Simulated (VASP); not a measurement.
Set up this calculation in VASP 6.6.1, as the native input.

| Property | Result |
| --- | --- |
| Task | single point |
| Functional | PBE |
| Potentials or basis | VASP PAW PBE potentials, release 64 (Ti_sv, Br, F) |
| Cutoff | 600 eV |
| k mesh | 3 × 3 × 3 |
| Occupations | gaussian, width 0.15 eV |
| Spin | collinear spin |
| Starting moments | [1.0, 1.0, 0.0, 0.0, 0.0, 0.0, 0.0, 0.0, 0.0, 0.0] μB |
| Dipole correction | no |
| Further INCAR settings | ALGO = Normal; EDIFF = 1e-06; NBANDS = 55 |

The structure of TiBrF3 lies in POSCAR:

```
TiBrF3
1.0
    6.8464085400      0.0000000000      0.0000000000
   -3.4232042700      5.9291637203      0.0000000000
    0.0000000000      0.0000000000      5.3490920543
Ti Br F
2 2 6
Direct
    0.0000000000      0.0000000000      0.4907042968
    0.0000000000      0.0000000000      0.9907042968
    0.6666666667      0.3333333333      0.7396934592
    0.3333333333      0.6666666667      0.2396934592
    0.8778680073      0.1221319927      0.2407017480
    0.7557360147      0.8778680073      0.7407017480
    0.1221319927      0.2442639853      0.7407017480
    0.8778680073      0.7557360147      0.2407017480
    0.1221319927      0.8778680073      0.7407017480
    0.2442639853      0.1221319927      0.2407017480
```

The cell was generated, and may not be a known phase.

One way to write it, as run:

INCAR

```
SYSTEM = TiBrF3
PREC = Accurate
ENCUT = 600
EDIFF = 1E-6
ISMEAR = 0
SIGMA = 0.15
LREAL = .False.
LASPH = .True.
NELM = 200
ALGO = Normal
ISIF = 2
LWAVE = .False.
LCHARG = .True.
ISPIN = 2
MAGMOM = 1 1 0 0 0 0 0 0 0 0
LORBIT = 11
LMAXMIX = 4
GGA = PE
LELF = .True.
LVHAR = .True.
NBANDS = 55
GGA_COMPAT = .False.
```

KPOINTS

```
regular mesh
0
Gamma
  3 3 3
  0 0 0
```

Potentials or basis: VASP PAW PBE potentials, release 64 (Ti_sv, Br, F).

Command:

```console
$ cat potpaw_PBE.64/Ti_sv/POTCAR potpaw_PBE.64/Br/POTCAR potpaw_PBE.64/F/POTCAR > POTCAR
$ mpirun -np 1 vasp_std > vasp.out
```

Results of the run:

```json
{
  "Pressure": "-0.1 GPa",
  "Largest force": "0.088 eV/Å",
  "Band gap on the k mesh": "zero (filled and empty bands overlap)",
  "Net moment": "0.00 μB per cell",
  "Valence electrons inside the program's atomic spheres": "Ti 10.11; Br 4.75; F 6.07"
}
```

Caveat: the k points lie up to 0.39 Å⁻¹ apart.

Wall time 8.8 min on 1 thread of AMD EPYC 9R45 96-Core Processor (Zen 5), on a shared host, peak memory 0.54 GiB.
